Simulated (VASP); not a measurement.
Set up this calculation in VASP 6.6.1, as the native input.

| Item | Value |
| --- | --- |
| Task | single point |
| Functional | PBE |
| Potentials or basis | VASP PAW PBE potentials, release 64 (Na_pv, As, In_d, Rb_sv) |
| Cutoff | 500 eV |
| k mesh | 3 × 3 × 3, shifted |
| Occupations | fermi-dirac, width 0.1 eV |
| Spin | no spin polarisation |
| Dipole correction | no |
| Further INCAR settings | ALGO = Normal; EDIFF = 1e-06; NBANDS = 60 |

The structure of Rb2NaInAs2 lies in POSCAR:

```
Rb2NaInAs2
1.0
   -0.0826522600     -0.0190588900      6.9913078200
    6.9774131400      0.0067090600     -0.0825060800
    3.5376072900      7.9185843800     -3.5583852400
Na As In Rb
2 4 2 4
Direct
    0.2573440000      0.9665700000      0.0181810000
    0.7509680000      0.0023110000      0.9912610000
    0.5992770000      0.6297510000      0.1918750000
    0.3884740000      0.3825560000      0.7895050000
    0.8973280000      0.8310060000      0.7909740000
    0.0855880000      0.1853700000      0.1960820000
    0.7653640000      0.5121540000      0.0003980000
    0.2695060000      0.5103440000      0.0048940000
    0.8292040000      0.4161380000      0.6461540000
    0.1751540000      0.5829540000      0.3605490000
    0.6854090000      0.0632220000      0.3538180000
    0.3416440000      0.9257960000      0.6557080000
```

These files were run (other wordings do the same):

INCAR

```
  ALGO = Normal
  EDIFF = 1E-6
  ENCUT = 500
  GGA = PE
  GGA_COMPAT = False
  ISIF = 2
  ISMEAR = -1
  LASPH = True
  LCHARG = False
  LREAL = False
  LWAVE = False
  NBANDS = 60
  NELM = 120
  PREC = Accurate
  SIGMA = 0.1
```

KPOINTS

```
Automatic mesh
0
Gamma
  3 3 3
  0.5 0.5 0.5
```

Potentials or basis: VASP PAW PBE potentials, release 64 (Na_pv, As, In_d, Rb_sv).

Run with:

```console
$ cat potpaw_PBE.64/Na_pv/POTCAR potpaw_PBE.64/As/POTCAR potpaw_PBE.64/In_d/POTCAR potpaw_PBE.64/Rb_sv/POTCAR > POTCAR
$ mpirun -np 1 vasp_std > vasp.out
```

It gave:

| Item | Value |
| --- | --- |
| Pressure | -0.1 GPa |
| Largest force | 1.099 eV/Å |
| Band gap on the k mesh | 1.28 eV (least direct gap 1.39 eV) |

Caveat: spin-orbit coupling is left out, which moves the levels of the heavy elements; a shifted mesh leaves out Γ, where band edges can lie; forces of over 1 eV/Å act on the atoms, so gaps and moduli don't describe the material at rest.

Wall time 9.5 min on 1 thread of Intel Xeon 8481C (shared host), peak memory 0.66 GiB.
